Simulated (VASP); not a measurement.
# V (Im-3m) in VASP: further runs

V is run at these levels: PBEsol; tasks: relaxation of cell and atoms, single point.

Everything below comes from runs of VASP 6.6.1. Logs are shortened: lines on timing, memory, paths and dates and some standing lists are left out, and cuts for length are marked.

## Step 1: The cell of the first run

The structure is cubic, space group Im-3m (No. 229). The conventional cell has a = 2.965 Å, b = 2.965 Å, c = 2.965 Å, α = 90.00°, β = 90.00°, γ = 90.00°. Within 3.4 Å of V (site symmetry m-3m) lie 14 V at 2.57 to 2.97 Å.

## Step 2: Relaxation of cell and atoms, PBEsol

INCAR

```
PREC = Accurate
ENCUT = 600
EDIFF = 1E-6
ISMEAR = 0
SIGMA = 0.1
LREAL = F
LASPH = T
NELM = 100
ALGO = Normal
ISIF = 3
LWAVE = F
LCHARG = F
GGA = PS
IBRION = 2
NSW = 80
EDIFFG = -0.01
```

KPOINTS

```
regular mesh
0
Gamma
  20 20 20
```

POSCAR

```
V
1.0
   -1.4825725688      1.4825725688      1.4825725688
    1.4825725688     -1.4825725688      1.4825725688
    1.4825725688      1.4825725688     -1.4825725688
V
1
Direct
    0.0000000000      0.0000000000      0.0000000000
```

Potentials or basis: VASP PAW PBE potentials, release 64 (V_sv).

Launch:

```console
cat potpaw_PBE.64/V_sv/POTCAR > POTCAR
mpirun -np 1 vasp_std > vasp.out
```

OUTCAR:

```text
PREC = Accurate
   ENCUT = 600
   EDIFF = 1E-6
   ISMEAR = 0
   LREAL = F
   LASPH = T
   NELM = 100
   ISIF = 3
   GGA = PS
   IBRION = 2
   NSW = 80
   EDIFFG = -0.01

 ion  position               nearest neighbor table
   1  0.000  0.000  0.000-

  LATTYP: Found a body centered cubic cell.
 ALAT       =     2.9651451376

  Lattice vectors:

 A1 = (  -1.4825725688,   1.4825725688,   1.4825725688)
 A2 = (   1.4825725688,  -1.4825725688,   1.4825725688)
 A3 = (   1.4825725688,   1.4825725688,  -1.4825725688)

Analysis of symmetry for initial positions (statically):
=====================================================================
 Subroutine PRICEL returns:
 Original cell was already a primitive cell.

 Routine SETGRP: Setting up the symmetry group for a
 body centered cubic supercell.

 Subroutine GETGRP returns: Found 48 space group operations
 (whereof 48 operations were pure point group operations)
 out of a pool of 48 trial point group operations.

The static configuration has the point symmetry O_h .

Analysis of symmetry for dynamics (positions and initial velocities):
=====================================================================
 Subroutine PRICEL returns:
 Original cell was already a primitive cell.

 Routine SETGRP: Setting up the symmetry group for a
 body centered cubic supercell.

 Subroutine GETGRP returns: Found 48 space group operations
 (whereof 48 operations were pure point group operations)
 out of a pool of 48 trial point group operations.

The dynamic configuration has the point symmetry O_h .

 Subroutine INISYM returns: Found 48 space group operations
 (whereof 48 operations are pure point group operations),
 and found     1 'primitive' translations

----------------------------------------------------------------------------------------

                                     Primitive cell

  volume of cell :      13.0349

  direct lattice vectors                    reciprocal lattice vectors
    -1.482572569  1.482572569  1.482572569     0.000000000  0.337251620  0.337251620
     1.482572569 -1.482572569  1.482572569     0.337251620  0.000000000  0.337251620
     1.482572569  1.482572569 -1.482572569     0.337251620  0.337251620  0.000000000

  length of vectors
     2.567891015  2.567891015  2.567891015     0.476945814  0.476945814  0.476945814

  position of ions in fractional coordinates (direct lattice)
     0.000000000  0.000000000  0.000000000

  ion indices of the primitive-cell ions
   primitive index   ion index
                 1           1

----------------------------------------------------------------------------------------

 KPOINTS: regular mesh

Automatic generation of k-mesh.
 Grid dimensions read from file:
 generate k-points for:   20   20   20

 Generating k-lattice:

  Cartesian coordinates                     Fractional coordinates (reciprocal lattice)
     0.000000000  0.016862581  0.016862581     0.050000000  0.000000000  0.000000000
     0.016862581  0.000000000  0.016862581     0.000000000  0.050000000  0.000000000
     0.016862581  0.016862581  0.000000000     0.000000000  0.000000000  0.050000000

  Length of vectors
     0.023847291  0.023847291  0.023847291

  Shift w.r.t. Gamma in fractional coordinates (k-lattice)
     0.000000000  0.000000000  0.000000000

 Subroutine IBZKPT returns following result:
 ===========================================

 Found    256 irreducible k-points:

 Following reciprocal coordinates:
            Coordinates               Weight
  0.000000  0.000000  0.000000      1.000000
  0.050000  0.000000  0.000000     12.000000
  0.100000  0.000000  0.000000     12.000000
  0.150000  0.000000  0.000000     12.000000
  0.200000  0.000000  0.000000     12.000000
  0.250000  0.000000  0.000000     12.000000
[... 16 lines left out ...]
  0.200000  0.100000 -0.000000     48.000000
  0.250000  0.100000 -0.000000     48.000000
 [... further k-points ...]
   k-points           NKPTS =    256   k-points in BZ     NKDIM =    256   number of bands    NBANDS=     10
   number of dos      NEDOS =    301   number of ions     NIONS =      1
   total plane-waves  NPLWV =  13824
   dimension x,y,z NGX =    24 NGY =   24 NGZ =   24
   dimension x,y,z NGXF=    48 NGYF=   48 NGZF=   48
   ions per type =               1
   NGX,Y,Z   is equivalent  to a cutoff of  15.54, 15.54, 15.54 a.u.
   NGXF,Y,Z  is equivalent  to a cutoff of  31.08, 31.08, 31.08 a.u.
 SYSTEM =  unknown system
   PREC   = accura    normal or accurate (medium, high low for compatibility)
   ISTART =      0    job   : 0-new  1-cont  2-samecut
   ICHARG =      2    charge: 1-file 2-atom 10-const
   ISPIN  =      1    spin polarized calculation?
   LNONCOLLINEAR =      F non collinear calculations
   LSORBIT =      F    spin-orbit coupling
   LASPH  =      T    aspherical Exc in radial PAW
   ENCUT  =  600.0 eV  44.10 Ry    6.64 a.u.   5.13  5.13  5.13*2*pi/ulx,y,z
   NELM   =    100;   NELMIN=  2; NELMDL= -5     # of ELM steps
   EDIFF  = 0.1E-05   stopping-criterion for ELM
   LREAL  =      F    real-space projection
   EDIFFG = -.1E-01   stopping-criterion for IOM
   NSW    =     80    number of steps for IOM
   IBRION =      2    ionic relax: 0-MD 1-quasi-New 2-CG
   NFREE  =      1    steps in history (QN), initial steepest desc. (CG)
   ISIF   =      3    stress and relaxation
   ISYM   =      2    0-nonsym 1-usesym 2-fastsym
   POTIM  = 0.5000    time-step for ionic-motion
   TEBEG  =    0.0;   TEEND  =   0.0 temperature during run
   PSTRESS=    0.0 pullay stress
   NELECT =      13.0000    total number of electrons
   NUPDOWN=      -1.0000    fix difference up-down
   EMIN   =  10.00;   EMAX   =-10.00  energy-range for DOS
   EFERMI =   0.00;   METHOD = LEGACY
   ISMEAR =     0;   SIGMA  =   0.10  broadening in eV -4-tet -1-fermi 0-gaus
   EFERMI_NEDOS =   21; number of points for ismear=-14 and -15
   IALGO  =     38    algorithm
   IMIX   =      4    mixing-type and parameters
     AMIX     =   0.40;   BMIX     =  1.00
     AMIX_MAG =   1.60;   BMIX_MAG =  1.00
  volume/ion in A,a.u.               =      13.03        87.96
  Fermi-wavevector in a.u.,A,eV,Ry     =   1.635636  3.090904 36.399735  2.675305
  Thomas-Fermi vector in A             =   2.727076
   LORBIT       =      0    0 simple, 1 ext, 2 COOP (PROOUT), +10 PAW based schemes
   GGA     = PS    functional components
   LHFCALC =     F    Hartree Fock is set to
   AEXX    =    0.0000 exact exchange contribution
   IVDW    =     0    specifies the selected vdW correction
   LEPSILON=     F    determine dielectric tensor
   LRPA    =     F    only Hartree local field effects (RPA)
 conjugate gradient relaxation of ions
 non-spin polarized calculation
 Gauss-broadening in eV      SIGMA  =   0.10
  energy-cutoff  :      600.00
  volume of cell :       13.03
 maximum number of plane-waves:       466
 NGX is ok and might be reduce to    24
   NGX = 11   NGY = 11   NGZ = 11

--------------------------------------- Ionic step        1  -------------------------------------------

 number of electron      12.9999997 magnetization

 Free energy of the ion-electron system (eV)
  ---------------------------------------------------
  ext. energy  EPLUGINS =         0.00000000
  ---------------------------------------------------
  free energy    TOTEN  =        -9.63898549 eV

  energy without entropy =       -9.63050666  energy(sigma->0) =       -9.63474608

 E-fermi :   9.9692     XC(G=0): -13.2397

 val. band max:        9.9640257446   @ k =   0.3000   0.0000   0.0000
 cond. band min:       9.9776664756   @ k =  -0.4500   0.5000   0.1000
 fundamental gap:      0.0136407310
 Fermi energy:         9.9692473267

 k-point     1 :       0.0000    0.0000    0.0000
  band No.  band energies     occupation
      1     -53.4671      2.00000
      2     -26.8114      2.00000
      3     -26.8114      2.00000
      4     -26.8114      2.00000
      5       3.3077      2.00000
      6      10.3905      0.00000
      7      10.3905      0.00000
      8      10.3905      0.00000
      9      12.4796      0.00000
     10      12.4796      0.00000

 k-point     2 :       0.0500    0.0000    0.0000
  band No.  band energies     occupation
      1     -53.4615      2.00000
      2     -26.8374      2.00000
      3     -26.8193      2.00000
      4     -26.8116      2.00000
      5       3.4125      2.00000
      6      10.3447      0.00000
      7      10.3814      0.00000
      8      10.4663      0.00000
      9      12.4253      0.00000
     10      12.4824      0.00000

 k-point     3 :       0.1000    0.0000    0.0000
  band No.  band energies     occupation
      1     -53.4455      2.00000
      2     -26.9123      2.00000
      3     -26.8420      2.00000
      4     -26.8122      2.00000
      5       3.7194      2.00000
      6      10.2140      0.00054
      7      10.3419      0.00000
      8      10.6901      0.00000
      9      12.2934      0.00000
     10      12.4922      0.00000
[... 321 lines left out ...]
 VOLUME and BASIS-vectors are now :
 -----------------------------------------------------------------------------
  energy-cutoff  :      600.00
  volume of cell :       12.87
      direct lattice vectors                 reciprocal lattice vectors
    -1.476135446  1.476135446  1.476135446     0.000000000  0.338722304  0.338722304
     1.476135446 -1.476135446  1.476135446     0.338722304  0.000000000  0.338722304
     1.476135446  1.476135446 -1.476135446     0.338722304  0.338722304  0.000000000

 POSITION                                       TOTAL-FORCE (eV/Angst)
 -----------------------------------------------------------------------------------
     -1.47614      1.47614      1.47614         0.000000      0.000000     -0.000000
 -----------------------------------------------------------------------------------
    total drift:                               -0.000000     -0.000000      0.000000

  FREE ENERGIE OF THE ION-ELECTRON SYSTEM (eV)
  ---------------------------------------------------
  free  energy   TOTEN  =        -9.6387783396 eV

  energy  without entropy=       -9.6303927097  energy(sigma->0) =       -9.63458552

--------------------------------------- Ionic step        3  -------------------------------------------

 number of electron      12.9999997 magnetization

 Free energy of the ion-electron system (eV)
  ---------------------------------------------------
  ext. energy  EPLUGINS =         0.00000000
  ---------------------------------------------------
  free energy    TOTEN  =        -9.63922906 eV

  energy without entropy =       -9.63079208  energy(sigma->0) =       -9.63501057

 E-fermi :  10.0416     XC(G=0): -13.2709

 val. band max:       10.0387641229   @ k =   0.3000   0.0000   0.0000
 cond. band min:      10.0535980526   @ k =  -0.3500   0.4500   0.1500
 fundamental gap:      0.0148339297
 Fermi energy:        10.0415944544

 k-point     1 :       0.0000    0.0000    0.0000
  band No.  band energies     occupation
      1     -53.3882      2.00000
      2     -26.7225      2.00000
      3     -26.7225      2.00000
      4     -26.7225      2.00000
      5       3.3683      2.00000
      6      10.4638      0.00000
      7      10.4638      0.00000
      8      10.4638      0.00000
      9      12.5678      0.00000
     10      12.5678      0.00000

 k-point     2 :       0.0500    0.0000    0.0000
  band No.  band energies     occupation
      1     -53.3826      2.00000
      2     -26.7490      2.00000
      3     -26.7305      2.00000
      4     -26.7227      2.00000
      5       3.4737      2.00000
      6      10.4176      0.00000
      7      10.4546      0.00000
      8      10.5402      0.00000
      9      12.5130      0.00000
     10      12.5706      0.00000

 k-point     3 :       0.1000    0.0000    0.0000
  band No.  band energies     occupation
      1     -53.3662      2.00000
      2     -26.8252      2.00000
      3     -26.7536      2.00000
      4     -26.7234      2.00000
      5       3.7822      2.00000
      6      10.2858      0.00055
      7      10.4148      0.00000
      8      10.7657      0.00000
      9      12.3798      0.00000
     10      12.5805      0.00000
[... 286 lines left out ...]
 VOLUME and BASIS-vectors are now :
 -----------------------------------------------------------------------------
  energy-cutoff  :      600.00
  volume of cell :       12.96
      direct lattice vectors                 reciprocal lattice vectors
    -1.479794265  1.479794265  1.479794265     0.000000000  0.337884807  0.337884807
     1.479794265 -1.479794265  1.479794265     0.337884807  0.000000000  0.337884807
     1.479794265  1.479794265 -1.479794265     0.337884807  0.337884807  0.000000000

 POSITION                                       TOTAL-FORCE (eV/Angst)
 -----------------------------------------------------------------------------------
      0.00000      0.00000     -0.00000        -0.000000      0.000000      0.000000
 -----------------------------------------------------------------------------------
    total drift:                               -0.000000     -0.000000      0.000000

  FREE ENERGIE OF THE ION-ELECTRON SYSTEM (eV)
  ---------------------------------------------------
  free  energy   TOTEN  =        -9.6392290560 eV

  energy  without entropy=       -9.6307920807  energy(sigma->0) =       -9.63501057

 reached required accuracy - stopping structural energy minimisation
```

It took 40 s on 1 thread of AMD EPYC 9R45 (Zen 5), shared host; peak memory 0.15 GiB.

What came out:

| Quantity | Value |
| --- | --- |
| Free energy | -9.6392 eV |
| Relaxed volume | 12.96 Å³/atom |
| Relaxed cell | a = 2.563 Å, b = 2.563 Å, c = 2.563 Å, α = 109.47°, β = 109.47°, γ = 109.47° |
| Space group after relaxing (to 0.05 Å) | Im-3m (No. 229) |
| Energy gained by relaxing | 0.2 meV/atom |
| Ionic steps | 3 |
| Pressure after relaxing | 0.0 GPa |

Step by step:
| step | energy change (eV) | largest force (eV/Å) | pressure (GPa) | volume (Å³) |
| --- | --- | --- | --- | --- |
| 1 | 0.0000 | 0.0000 | -1.11 | 13.03 |
| 2 | 0.0002 | 0.0000 | 1.57 | 12.87 |
| 3 | -0.0002 | 0.0000 | -0.03 | 12.96 |

Final structure:
```
V
1.0
    -1.47979    1.47979    1.47979
     1.47979   -1.47979    1.47979
     1.47979    1.47979   -1.47979
V
1
Cartesian
  0.0000 0.0000 0.0000
```

Levels at points of the mesh, in eV from the Fermi level:
| k point | band 4 | band 5 | band 6 | band 7 | band 8 | band 9 | band 10 |
| --- | --- | --- | --- | --- | --- | --- | --- |
| (0.00, 0.00, 0.00) | -36.76 | -6.67 | 0.42 | 0.42 | 0.42 | 2.53 | 2.53 |
| (0.50, 0.00, 0.00) | -36.77 | -3.32 | -1.21 | 1.79 | 2.54 | 2.91 | 4.36 |
| (0.50, 0.50, 0.50) | -37.46 | -3.18 | -3.18 | 3.94 | 3.94 | 3.94 | 10.55 |

Caveat: the PAW data sets were made with another functional, which shifts forces and pressure a little.

## Step 3: Single point, PBEsol

INCAR

```
ALGO     = Normal         # electronic algorithm
EDIFF    = 1E-7           # SCF threshold, eV
ENCUT    = 520            # plane-wave cutoff, eV
GGA      = PS             # functional
ISIF     = 2              # what is computed and relaxed
ISMEAR   = 0              # smearing method
LASPH    = T              # aspherical terms in the spheres
LCHARG   = F              # write CHGCAR
LREAL    = F              # projectors in reciprocal space
LWAVE    = F              # write WAVECAR
NBANDS   = 12             # bands
NELM     = 60             # most SCF steps
PREC     = Accurate       # precision mode
SIGMA    = 0.1            # smearing width, eV
```

KPOINTS

```
k-points
0
Gamma
  10 10 10
```

POSCAR is that of step 2.

Potentials or basis: VASP PAW PBE potentials, release 64 (V_sv).

Launch:

```console
cat potpaw_PBE.64/V_sv/POTCAR > POTCAR
mpirun -np 1 vasp_std > vasp.out
```

Wall time 10 s (1 thread of Intel Xeon Platinum 8259CL at 2.50GHz (Skylake/Cascade Lake), shared host); peak memory 0.12 GiB.

Results (log left out):

| Item | Value |
| --- | --- |
| Free energy | -9.6343 eV |
| Pressure | 0.2 GPa |

Levels at points of the mesh, in eV from the Fermi level:
```tsv
k point	band 2	band 3	band 4	band 5	band 6	band 7	band 8	band 9	band 10	band 11
(0.00, 0.00, 0.00)	-36.82	-36.82	-36.82	-6.66	0.39	0.39	0.39	2.48	2.48	20.76
(0.50, 0.00, 0.00)	-37.83	-37.13	-36.83	-3.31	-1.22	1.77	2.49	2.86	4.29	10.57
(0.50, 0.50, 0.50)	-37.50	-37.50	-37.50	-3.17	-3.17	3.87	3.87	3.87	10.49	10.49
```

Caveat: the PAW data sets were made with another functional, which shifts forces and pressure a little.

(Part 1 of 2 ends here.)
